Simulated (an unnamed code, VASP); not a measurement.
Two plane-wave programs on Hf2N

```
Hf N
1.0
     5.06833    0.00000    0.00000
     0.00000    5.25216    0.00000
     0.00000    0.00000    3.20058
Hf N
4 2
Direct
  0.28160 0.30920 0.00000
  0.71840 0.69080 0.00000
  0.78160 0.19080 0.50000
  0.21840 0.80920 0.50000
  0.00000 0.00000 0.00000
  0.50000 0.50000 0.50000
```

Change from the starting cell: mode 4 frozen in at -0.102 Å, normal strain along x -0.0350.

Alike in both runs: task single point; functional LDA; k mesh 8 × 8 × 12; occupations gaussian, width 0.15 eV; no spin polarisation.

|  | VASP | unnamed code |
| --- | --- | --- |
| version | VASP 6.6.1 | unnamed code |
| potentials or method | VASP PAW LDA potentials, release 64 (Hf_pv, N), cutoff 520 eV | scalar-relativistic, plane waves, PAW |
| valence electrons in the cell | 50 | 114 |

|  | VASP | unnamed code | unnamed code less VASP |
| --- | --- | --- | --- |
| gap on the k mesh at the Fermi level (eV) | none | none | - |
| pressure (GPa) | 7.9 | 8.0 | +0.07 |
| traceless stress, the component that is largest in VASP (GPa) | -4.05 | -3.93 | +0.120 |
| rms of the force components (eV/Å) | 0.049 | 0.052 | +0.0030 |

LDA's correlation is that of Perdew and Zunger in VASP and of Perdew and Wang (1992) in the unnamed code. Atom by atom the forces differ by 0.003 eV/Å (rms over components). A gap of «none» marks a metal or a gap that the smearing closes. VASP's potentials hold 50 valence electrons a cell and the unnamed code's 114, so a difference there can come from the potentials and not from the codes.

Neither program's run includes spin-orbit coupling.

Time and hardware:

- unnamed code: 48 s of wall time on 4 threads of an Arm Neoverse N1, started by `dft run input.yaml --threads 4 --pin off --max-ram 8192MiB --backend cpu --events-out ev --progress --plain --runs-dir out`.

Each run was timed once on a host shared with other jobs, which can slow it. A time includes anything else that the run computed. The unnamed code was a development build. These times show the scale of the cost.
